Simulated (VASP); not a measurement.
Input of a VASP 6.6.1 run:

Contents of INCAR:

```
SYSTEM = SiO2
ALGO = Normal ; EDIFF = 1E-6
ENCUT = 520 ; GGA = PE
ISIF = 2 ; ISMEAR = 0
ISPIN = 2 ; LASPH = .TRUE.
LCHARG = .TRUE. ; LELF = .TRUE.
LORBIT = 11 ; LREAL = .FALSE.
LVHAR = .TRUE. ; LWAVE = .FALSE.
MAGMOM = 0 0 1 1 1 1 ; NBANDS = 29
NELM = 150 ; PREC = Accurate
SIGMA = 0.1
```

Contents of KPOINTS:

```
k-points
0
G
  6 6 6
  0 0 0
```

The input POSCAR:

```
SiO2
1.0
   -2.7580977300      2.7580977300      2.2411598400
    2.7580977300     -2.7580977300      2.2411598400
    2.7580977300      2.7580977300     -2.2411598400
Si O
2 4
Direct
    0.0000000000      0.0000000000      0.0000000000
    0.5000000000      0.5000000000      0.0000000000
    0.0000000000      0.2239004600      0.2239004600
    0.0000000000      0.7760995400      0.7760995400
    0.2239004600      0.0000000000      0.2239004600
    0.7760995400      0.0000000000      0.7760995400
```

Potentials or basis: VASP PAW PBE potentials, release 64 (Si, O).

The run is started by

```bash
$ cat potpaw_PBE.64/Si/POTCAR potpaw_PBE.64/O/POTCAR > POTCAR
$ mpirun -np 1 vasp_std > vasp.out
```

Problem. What does it give for the band gap on the k mesh?

Solution. Zero (filled and empty bands overlap).

Problem. Estimate the pressure.

Solution. 180.9 GPa.

Forces in eV/Å, atoms in the order of the input:
```
Si    0.000   0.000   0.000
Si    0.000   0.000   0.000
O    45.426   0.000   0.000
O   -45.426   0.000   0.000
O     0.000  45.426   0.000
O     0.000 -45.426   0.000
```

Caveat: atoms lie so close that the PAW spheres overlap strongly, which falsifies energies and pressures; the stress differs along the axes, from 25 to 259 GPa; semilocal functionals underestimate gaps, and a narrow one can read as zero; forces of over 1 eV/Å act on the atoms, so gaps and moduli don't describe the material at rest.

Cost: the PBE single point behind this (6 atoms in its input) took 79 s on one MPI rank of Intel Xeon 6975P-C (Granite Rapids). The host was shared with other jobs.
